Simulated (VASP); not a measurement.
# Ca2Zr2MoH2Se2 (an interface model) in VASP: notebook, part 2 of 2

VASP 6.6.1. The steps go on from the part before.

**3. Single point, PBE**

The input, INCAR:

```
SYSTEM = Ca2Zr2MoH2Se2
PREC = Accurate
ENCUT = 400
EDIFF = 1E-6
ISMEAR = -1
SIGMA = 0.05
LREAL = .FALSE.
LASPH = .TRUE.
NELM = 120
ALGO = Normal
ISIF = 2
LWAVE = .FALSE.
LCHARG = .FALSE.
GGA = PE
NBANDS = 46
GGA_COMPAT = .FALSE.
```

The input, KPOINTS:

```
regular mesh
0
G
  4 3 2
  0 0 0
```

The input, POSCAR:

```
Ca2Zr2MoH2Se2
1.0
   -3.6328710000      0.0045360000     -0.0378910000
   -0.8714520000      6.4654800000      0.0884320000
   -0.0772720000     -0.1057980000     -7.1309390000
Ca H Zr Se Mo
2 2 2 2 1
Direct
    0.3346723031      0.9712322740      0.6241508929
    0.8159811071      0.2767899441      0.8689402263
    0.2934710776      0.1423657159      0.8600339692
    0.8243963183      0.0999489410      0.5937573556
    0.4286029170      0.4407955368      0.5956716553
    0.8662731056      0.7953405637      0.8415652697
    0.0051081050      0.2877532255      0.2518090594
    0.7427183408      0.7655422337      0.2224708541
    0.4447880678      0.4674047731      0.0996027415
```

Potentials or basis: VASP PAW PBE potentials, release 64 (Ca_sv, H, Zr_sv, Se, Mo_sv).

The run is started by

```
> cat potpaw_PBE.64/Ca_sv/POTCAR potpaw_PBE.64/H/POTCAR potpaw_PBE.64/Zr_sv/POTCAR potpaw_PBE.64/Se/POTCAR potpaw_PBE.64/Mo_sv/POTCAR > POTCAR
> mpirun -np 1 vasp_std > vasp.out
```

OUTCAR:

```text
SYSTEM = Ca2Zr2MoH2Se2
   PREC = Accurate
   ENCUT = 400
   EDIFF = 1E-6
   ISMEAR = -1
   LREAL = .FALSE.
   LASPH = .TRUE.
   NELM = 120
   ISIF = 2
   GGA = PE

 ion  position               nearest neighbor table
   1  0.335  0.971  0.624-   4 1.95   3 1.99   6 2.66   6 2.67   2 3.04   5 3.14   5 3.43
   2  0.816  0.277  0.869-   3 1.83   9 2.33   5 2.60   7 2.83   1 3.04   6 3.12   9 3.21   5 3.24
                             6 3.42
   3  0.293  0.142  0.860-   2 1.83   1 1.99
   4  0.824  0.100  0.594-   1 1.95
   5  0.429  0.441  0.596-   2 2.60   7 3.13   1 3.14   2 3.24   7 3.24   6 3.31   1 3.43   6 3.44
                             9 3.55   9 3.60
   6  0.866  0.795  0.842-   1 2.66   1 2.67   8 2.76   2 3.12   5 3.31   9 3.36   9 3.40   2 3.42
                             5 3.44
   7  0.005  0.288  0.252-   9 2.37   9 2.49   2 2.83   5 3.13   5 3.24
   8  0.743  0.766  0.222-   9 2.50   6 2.76   9 3.09
   9  0.445  0.467  0.100-   2 2.33   7 2.37   7 2.49   8 2.50   8 3.09   2 3.21   6 3.36   6 3.40
                             5 3.55   5 3.60

  LATTYP: Found a triclinic cell.
 ALAT       =     7.0274596950
 B/A-ratio  =     0.5169821794
 C/A-ratio  =     1.0148962368
 COS(alpha) =     0.0212429215
 COS(beta)  =     0.0358680504
 COS(gamma) =     0.3919648884

  Lattice vectors:

 A1 = (  -2.7614190000,  -6.4609440000,  -0.1263230000)
 A2 = (  -3.6328710000,   0.0045360000,  -0.0378910000)
 A3 = (  -0.0772720000,  -0.1057980000,  -7.1309390000)

Analysis of symmetry for initial positions (statically):
=====================================================================
 Subroutine PRICEL returns:
 Original cell was already a primitive cell.

 Routine SETGRP: Setting up the symmetry group for a
 triclinic supercell.

 Subroutine GETGRP returns: Found  1 space group operations
 (whereof  1 operations were pure point group operations)
 out of a pool of  2 trial point group operations.

The static configuration has the point symmetry C_1 .

Analysis of symmetry for dynamics (positions and initial velocities):
=====================================================================
 Subroutine PRICEL returns:
 Original cell was already a primitive cell.

 Routine SETGRP: Setting up the symmetry group for a
 triclinic supercell.

 Subroutine GETGRP returns: Found  1 space group operations
 (whereof  1 operations were pure point group operations)
 out of a pool of  2 trial point group operations.

The dynamic configuration has the point symmetry C_1 .

 Subroutine INISYM returns: Found  1 space group operations
 (whereof  1 operations are pure point group operations),
 and found     1 'primitive' translations

----------------------------------------------------------------------------------------

                                     Primitive cell

  volume of cell :     167.4087

  direct lattice vectors                    reciprocal lattice vectors
    -3.632871000  0.004536000 -0.037891000    -0.275347655 -0.037161182  0.003535052
    -0.871452000  6.465480000  0.088432000     0.000217162  0.154728258 -0.002297975
    -0.077272000 -0.105798000 -7.130939000     0.001465782  0.002116272 -0.140281267

  length of vectors
[... 54 lines left out ...]
  0.250000  0.000000 -0.000000      2.000000
  0.500000  0.000000 -0.000000      1.000000
  0.000000  0.333333  0.000000      2.000000
  0.250000  0.333333 -0.000000      2.000000
  0.500000  0.333333 -0.000000      2.000000
 -0.250000  0.333333  0.000000      2.000000
  0.000000 -0.000000  0.500000      1.000000
  0.250000  0.000000  0.500000      2.000000
  0.500000  0.000000  0.500000      1.000000
 -0.000000  0.333333  0.500000      2.000000
  0.250000  0.333333  0.500000      2.000000
  0.500000  0.333333  0.500000      2.000000
 -0.250000  0.333333  0.500000      2.000000
   k-points           NKPTS =     14   k-points in BZ     NKDIM =     14   number of bands    NBANDS=     46
   number of dos      NEDOS =    301   number of ions     NIONS =      9
   total plane-waves  NPLWV =  55296
   dimension x,y,z NGX =    24 NGY =   48 NGZ =   48
   dimension x,y,z NGXF=    48 NGYF=   96 NGZF=   96
   ions per type =               2   2   2   2   1
   NGX,Y,Z   is equivalent  to a cutoff of  10.98, 12.23, 11.19 a.u.
   NGXF,Y,Z  is equivalent  to a cutoff of  21.96, 24.46, 22.38 a.u.
 SYSTEM =  Ca2Zr2MoH2Se2
   PREC   = accura    normal or accurate (medium, high low for compatibility)
   ISTART =      0    job   : 0-new  1-cont  2-samecut
   ICHARG =      2    charge: 1-file 2-atom 10-const
   ISPIN  =      1    spin polarized calculation?
   LNONCOLLINEAR =      F non collinear calculations
   LSORBIT =      F    spin-orbit coupling
   LASPH  =      T    aspherical Exc in radial PAW
   ENCUT  =  400.0 eV  29.40 Ry    5.42 a.u.   5.92 10.64 11.63*2*pi/ulx,y,z
   NELM   =    120;   NELMIN=  2; NELMDL= -5     # of ELM steps
   EDIFF  = 0.1E-05   stopping-criterion for ELM
   LREAL  =      F    real-space projection
[... 7 lines left out ...]
   TEBEG  =    0.0;   TEEND  =   0.0 temperature during run
   PSTRESS=    0.0 pullay stress
   NELECT =      72.0000    total number of electrons
   NUPDOWN=      -1.0000    fix difference up-down
   EMIN   =  10.00;   EMAX   =-10.00  energy-range for DOS
   EFERMI =   0.00;   METHOD = LEGACY
   ISMEAR =    -1;   SIGMA  =   0.05  broadening in eV -4-tet -1-fermi 0-gaus
   EFERMI_NEDOS =   21; number of points for ismear=-14 and -15
   IALGO  =     38    algorithm
   IMIX   =      4    mixing-type and parameters
     AMIX     =   0.40;   BMIX     =  1.00
     AMIX_MAG =   1.60;   BMIX_MAG =  1.00
  volume/ion in A,a.u.               =      18.60       125.53
  Fermi-wavevector in a.u.,A,eV,Ry     =   1.235738  2.335206 20.776749  1.527048
  Thomas-Fermi vector in A             =   2.370375
   LORBIT       =      0    0 simple, 1 ext, 2 COOP (PROOUT), +10 PAW based schemes
   GGA     = PE    functional components
   LHFCALC =     F    Hartree Fock is set to
   AEXX    =    0.0000 exact exchange contribution
   IVDW    =     0    specifies the selected vdW correction
   LEPSILON=     F    determine dielectric tensor
   LRPA    =     F    only Hartree local field effects (RPA)
 non-spin polarized calculation
  energy-cutoff  :      400.00
  volume of cell :      167.41
 maximum number of plane-waves:      3058
   NGX = 11   NGY = 21   NGZ = 23

 number of electron      72.0000000 magnetization

 Free energy of the ion-electron system (eV)
  ---------------------------------------------------
  ext. energy  EPLUGINS =         0.00000000
  ---------------------------------------------------
  free energy    TOTEN  =       -40.65200076 eV

  energy without entropy =      -40.58211698  energy(sigma->0) =      -40.61705887

 E-fermi :   6.0340     XC(G=0): -10.2368

 val. band max:        6.0134185669   @ k =   0.5000   0.3333  -0.0000
 cond. band min:       6.0390279782   @ k =   0.0000   0.3333   0.0000
 fundamental gap:      0.0256094113
 Fermi energy:         6.0340256033

 k-point     1 :       0.0000    0.0000    0.0000
  band No.  band energies     occupation
      1     -54.8463      2.00000
      2     -43.5153      2.00000
      3     -43.1218      2.00000
      4     -34.2877      2.00000
      5     -33.7313      2.00000
      6     -29.1505      2.00000
[... 675 lines left out ...]
     45       8.2402      0.00000
     46       8.6320      0.00000

------------------------ aborting loop because EDIFF is reached ----------------------------------------

  FORCE on cell =-STRESS in cart. coord.  units (eV):
  Direction    XX          YY          ZZ          XY          YZ          ZX
  --------------------------------------------------------------------------------------
  -------------------------------------------------------------------------------------
  Total        7.8034233      9.8775675      5.4086257      0.7377900      3.2086869     -0.9591732
  in kB       74.6823158     94.5328206     51.7630113      7.0609866     30.7085952     -9.1797246
  external PRESSURE =      73.6593826 kB  Pullay stress =       0.0000000 kB

 VOLUME and BASIS-vectors are now :
 -----------------------------------------------------------------------------
  energy-cutoff  :      400.00
  volume of cell :      167.41
      direct lattice vectors                 reciprocal lattice vectors
    -3.632871000  0.004536000 -0.037891000    -0.275347655 -0.037161182  0.003535052
    -0.871452000  6.465480000  0.088432000     0.000217162  0.154728258 -0.002297975
    -0.077272000 -0.105798000 -7.130939000     0.001465782  0.002116272 -0.140281267

 POSITION                                       TOTAL-FORCE (eV/Angst)
 -----------------------------------------------------------------------------------
     -2.11043      6.21497     -4.37757        -0.469276     -0.267353      4.406740
     -3.27271      1.70135     -6.20280        -0.346520     -1.009127      0.070545
     -1.25666      0.83080     -6.13138        -1.889011     -0.844800     -0.411588
     -3.12791      0.58714     -4.25645         0.972211      0.601216     -0.546983
     -1.98722      2.78888     -4.22496         0.236677      1.989281      1.997908
     -3.90519      5.05715     -5.96364         0.435775     -3.228107     -2.763338
     -0.28878      1.83384     -1.77038         0.846277     -1.796168     -2.190463
     -3.38252      4.92943     -1.54687        -0.783043      0.329508      0.895519
     -2.03088      3.01348     -0.68578         0.996911      4.225550     -1.458341
 -----------------------------------------------------------------------------------
    total drift:                               -0.000125      0.000656     -0.000460

  FREE ENERGIE OF THE ION-ELECTRON SYSTEM (eV)
  ---------------------------------------------------
  free  energy   TOTEN  =       -40.6520007607 eV

  energy  without entropy=      -40.5821169802  energy(sigma->0) =      -40.61705887
```

Run time: 2.2 min. Hardware: 1 thread of Intel Xeon 8481C, shared host; peak memory 0.27 GiB.

Results:

| Item | Value |
| --- | --- |
| Free energy | -40.6520 eV |
| Pressure | 7.4 GPa |
| Largest force | 4.580 eV/Å |
| Band gap on the k mesh | zero (bands 36 and 37 overlap by 0.07 eV) |

Forces in eV/Å, atoms in the order of the input:
```
Ca  -0.469 -0.267  4.407
Ca  -0.347 -1.009  0.071
H   -1.889 -0.845 -0.412
H    0.972  0.601 -0.547
Zr   0.237  1.989  1.998
Zr   0.436 -3.228 -2.763
Se   0.846 -1.796 -2.190
Se  -0.783  0.330  0.896
Mo   0.997  4.226 -1.458
```

Caveat: the k points lie up to 0.44 Å⁻¹ apart.

**4. Single point, PBE**

The input, INCAR:

```
PREC = Accurate
ENCUT = 400
EDIFF = 1E-6
ISMEAR = -1
SIGMA = 0.05
LREAL = False
LASPH = True
NELM = 120
ALGO = Normal
ISIF = 2
LWAVE = False
LCHARG = False
GGA = PE
NBANDS = 46
GGA_COMPAT = False
```

The input, KPOINTS:

```
Automatic mesh
0
Gamma
  4 3 2
```

The input, POSCAR:

```
Ca2Zr2MoH2Se2
1.0
   -3.6328710000      0.0045360000     -0.0378910000
   -0.8714520000      6.4654800000      0.0884320000
   -0.0772720000     -0.1057980000     -7.1309390000
Ca H Zr Se Mo
2 2 2 2 1
Direct
    0.3345623432      0.9712111728      0.6205125643
    0.8178292454      0.2759196749      0.8696176984
    0.4034430789      0.1147854020      0.8756000915
    0.7256645872      0.1202202071      0.5885835170
    0.4277392078      0.4415306432      0.5943663200
    0.8653517719      0.7941520361      0.8437242850
    0.0060636195      0.2853486449      0.2528730360
    0.7445343604      0.7659680593      0.2210285260
    0.4433598126      0.4699134564      0.1002300034
```

Potentials or basis: VASP PAW PBE potentials, release 64 (Ca_sv, H, Zr_sv, Se, Mo_sv).

The run is started by

```
> cat potpaw_PBE.64/Ca_sv/POTCAR potpaw_PBE.64/H/POTCAR potpaw_PBE.64/Zr_sv/POTCAR potpaw_PBE.64/Se/POTCAR potpaw_PBE.64/Mo_sv/POTCAR > POTCAR
> mpirun -np 1 vasp_std > vasp.out
```

OUTCAR:

```text
PREC = Accurate
   ENCUT = 400
   EDIFF = 1E-6
   ISMEAR = -1
   LREAL = False
   LASPH = True
   NELM = 120
   ISIF = 2
   GGA = PE

 ion  position               nearest neighbor table
   1  0.335  0.971  0.621-   4 1.84   6 2.69   6 2.70   2 3.05   5 3.14   5 3.43
   2  0.818  0.276  0.870-   3 1.95   9 2.34   5 2.62   7 2.83   1 3.05   6 3.13   9 3.21   5 3.24
                             6 3.42
   3  0.403  0.115  0.876-   2 1.95
   4  0.726  0.120  0.589-   1 1.84   5 2.22
   5  0.428  0.442  0.594-   4 2.22   2 2.62   7 3.12   1 3.14   7 3.23   2 3.24   6 3.32   1 3.43
                             6 3.45   9 3.53   9 3.61
   6  0.865  0.794  0.844-   1 2.69   1 2.70   8 2.73   2 3.13   5 3.32   9 3.34   9 3.38   2 3.42
                             5 3.45
[... 896 lines left out ...]
  external PRESSURE =      67.7502121 kB  Pullay stress =       0.0000000 kB

 VOLUME and BASIS-vectors are now :
 -----------------------------------------------------------------------------
  energy-cutoff  :      400.00
  volume of cell :      167.41
      direct lattice vectors                 reciprocal lattice vectors
    -3.632871000  0.004536000 -0.037891000    -0.275347655 -0.037161182  0.003535052
    -0.871452000  6.465480000  0.088432000     0.000217162  0.154728258 -0.002297975
    -0.077272000 -0.105798000 -7.130939000     0.001465782  0.002116272 -0.140281267

 POSITION                                       TOTAL-FORCE (eV/Angst)
 -----------------------------------------------------------------------------------
     -2.10973      6.21522     -4.35163         1.742537     -0.276727      3.794927
     -3.27872      1.69566     -6.20778        -2.696307     -1.282130      0.327404
     -1.63335      0.65134     -6.24899         0.453209     -1.205680     -0.331750
     -2.78649      0.71830     -4.21402        -1.336841      1.138676     -0.368039
     -1.98462      2.79377     -4.21555         0.103775      1.821409      2.237709
     -3.90097      5.04924     -5.97911         0.685755     -2.913186     -2.836944
     -0.29024      1.81819     -1.77822         0.767948     -1.601042     -2.022222
     -3.38938      4.93234     -1.53662        -0.864973      0.303434      0.740569
     -2.02792      3.02962     -0.68998         1.144897      4.015245     -1.541654
 -----------------------------------------------------------------------------------
    total drift:                                0.000002      0.000755     -0.000250

  FREE ENERGIE OF THE ION-ELECTRON SYSTEM (eV)
  ---------------------------------------------------
  free  energy   TOTEN  =       -41.4191554028 eV

  energy  without entropy=      -41.3587073763  energy(sigma->0) =      -41.38893139
```

OSZICAR:

```text
N       E                     dE             d eps       ncg     rms          rms(c)
DAV:   1     0.666959206376E+03    0.66696E+03   -0.33274E+04  1312   0.126E+03
DAV:   2     0.630759027225E+01   -0.66065E+03   -0.64614E+03  1390   0.410E+02
DAV:   3    -0.440673400265E+02   -0.50375E+02   -0.49017E+02  2032   0.900E+01
DAV:   4    -0.482341270705E+02   -0.41668E+01   -0.41254E+01  1968   0.216E+01
DAV:   5    -0.485136033540E+02   -0.27948E+00   -0.27926E+00  1774   0.430E+00    0.213E+01
DAV:   6    -0.434244220271E+02    0.50892E+01   -0.69556E+01  1556   0.320E+01    0.115E+01
DAV:   7    -0.442621170190E+02   -0.83769E+00   -0.44597E+01  1568   0.200E+01    0.120E+01
DAV:   8    -0.415079488063E+02    0.27542E+01   -0.13019E+01  1646   0.890E+00    0.441E+00
DAV:   9    -0.414557411314E+02    0.52208E-01   -0.11424E+00  1920   0.440E+00    0.158E+00
DAV:  10    -0.414385297162E+02    0.17211E-01   -0.52746E-01  1716   0.203E+00    0.103E+00
DAV:  11    -0.414180307861E+02    0.20499E-01   -0.13995E-01  1638   0.129E+00    0.508E-01
DAV:  12    -0.414188395484E+02   -0.80876E-03   -0.13119E-02  1666   0.506E-01    0.173E-01
DAV:  13    -0.414191070111E+02   -0.26746E-03   -0.18535E-03  1904   0.190E-01    0.486E-02
DAV:  14    -0.414191328830E+02   -0.25872E-04   -0.16108E-04  1672   0.572E-02    0.246E-02
DAV:  15    -0.414191513006E+02   -0.18418E-04   -0.40430E-05  1752   0.315E-02    0.974E-03
DAV:  16    -0.414191546739E+02   -0.33734E-05   -0.60396E-06  1432   0.117E-02    0.364E-03
DAV:  17    -0.414191554028E+02   -0.72885E-06   -0.10088E-06   896   0.498E-03
   1 F= -.41419155E+02 E0= -.41388931E+02  d E =-.604480E-01
```

It took 2.2 min on 1 thread of Intel Xeon 8481C, shared host; peak memory 0.27 GiB.

Results:

- Free energy: -41.4192 eV
- Pressure: 6.8 GPa
- Largest force: 4.451 eV/Å
- Band gap on the k mesh: zero (filled and empty bands touch)

Forces in eV/Å, atoms in the order of the input:
```
Ca   1.743 -0.277  3.795
Ca  -2.696 -1.282  0.327
H    0.453 -1.206 -0.332
H   -1.337  1.139 -0.368
Zr   0.104  1.821  2.238
Zr   0.686 -2.913 -2.837
Se   0.768 -1.601 -2.022
Se  -0.865  0.303  0.741
Mo   1.145  4.015 -1.542
```

Levels at points of the mesh, in eV from the Fermi level:
```tsv
k point	band 34	band 35	band 36	band 37	band 38	band 39
(0.00, 0.00, 0.00)	-0.72	-0.55	-0.11	0.41	0.52	0.66
(0.50, 0.00, 0.00)	-0.64	-0.44	-0.25	0.13	0.40	0.61
(0.00, 0.00, 0.50)	-0.62	-0.25	-0.06	0.26	0.38	0.68
(0.50, 0.00, 0.50)	-0.71	-0.54	-0.01	0.14	0.43	0.69
```

Caveat: the k points lie up to 0.44 Å⁻¹ apart.

**5. Single point, PBE**

The input, INCAR:

```
PREC = Accurate
ENCUT = 400
EDIFF = 1E-6
ISMEAR = -1
SIGMA = 0.05
LREAL = F
LASPH = T
NELM = 120
ALGO = Normal
ISIF = 2
LWAVE = F
LCHARG = T
GGA = PE
LELF = T
LVHAR = T
NBANDS = 46
GGA_COMPAT = F
```

KPOINTS is that of step 4.

The input, POSCAR:

```
Ca2Zr2MoH2Se2
1.0
   -3.6328710000      0.0045360000     -0.0378910000
   -0.8714520000      6.4654800000      0.0884320000
   -0.0772720000     -0.1057980000     -7.1309390000
Ca H Zr Se Mo
2 2 2 2 1
Direct
    0.3335701432      0.9710765879      0.6161490006
    0.8210510722      0.2747453282      0.8701082470
    0.4955702295      0.0741155910      0.8927179910
    0.6652191185      0.1528474763      0.5894698847
    0.4269033089      0.4424515455      0.5929323027
    0.8644784946      0.7926734491      0.8459763495
    0.0066911192      0.2829999811      0.2541169853
    0.7463618422      0.7663849671      0.2196655390
    0.4417000939      0.4726648024      0.1009790205
```

The run is started by

```
> cat potpaw_PBE.64/Ca_sv/POTCAR potpaw_PBE.64/H/POTCAR potpaw_PBE.64/Zr_sv/POTCAR potpaw_PBE.64/Se/POTCAR potpaw_PBE.64/Mo_sv/POTCAR > POTCAR
> mpirun -np 1 vasp_std > vasp.out
```

It took 2.2 min on 1 thread of Intel Xeon 8481C, shared host; peak memory 0.27 GiB.

The run converged. Its results:

```
Free energy            : -41.9726 eV
Pressure               : 7.4 GPa
Largest force          : 4.136 eV/Å
Band gap on the k mesh : 0.05 eV (least direct gap 0.15 eV)
```

Forces on the atoms (eV/Å):
```
Ca   1.556 -0.393  3.168
Ca  -2.833 -0.859  0.260
H    1.075 -1.691  0.067
H   -1.527  1.001 -0.306
Zr   0.239  2.340  2.557
Zr   0.564 -2.905 -2.891
Se   0.667 -1.386 -1.817
Se  -0.913  0.301  0.544
Mo   1.173  3.593 -1.583
```

Stress tensor (GPa, compression positive):
```
 4.37 -4.61 -1.95
-4.61 12.63  5.09
-1.95  5.09  5.08
```

Levels at points of the mesh, in eV from the valence-band top:
```
           k point  band 34  band 35  band 36  band 37  band 38  band 39
(0.00, 0.00, 0.00)    -0.79    -0.55    -0.18     0.26     0.44     0.75
(0.50, 0.00, 0.00)    -0.59    -0.42    -0.17     0.20     0.46     0.67
(0.00, 0.00, 0.50)    -0.85    -0.27    -0.13     0.25     0.46     0.64
(0.50, 0.00, 0.50)    -0.59    -0.53     0.00     0.15     0.46     0.79
```

Caveat: the k points lie up to 0.44 Å⁻¹ apart.

**6. The runs side by side**

| cell | k mesh | smearing | gap on the mesh (eV) | pressure (GPa) | largest force (eV/Å) |
| --- | --- | --- | --- | --- | --- |
| as given, atomic positions A | 5 × 3 × 3, shifted | fermi-dirac 0.1 eV | none | 8.9 | 5.27 |
| as given, atomic positions B | 4 × 3 × 2 | fermi-dirac 0.05 eV | none | 7.4 | 4.58 |
| as given, atomic positions C | 4 × 3 × 2 | fermi-dirac 0.05 eV | none | 6.8 | 4.45 |
| as given, atomic positions D | 4 × 3 × 2 | fermi-dirac 0.05 eV | 0.05 | 7.4 | 4.14 |

Alike in all rows: task single point; level PBE; potentials or basis VASP PAW PBE potentials, release 64 (Ca_sv, H, Zr_sv, Se, Mo_sv); no spin polarisation; cutoff (eV) 400.

Caveats: some runs use coarse meshes.

Total energies depend on the potentials used, so only differences within one code and one set of settings carry meaning.

The gap in the log of VASP goes by the Fermi energy; the results here count the filled bands.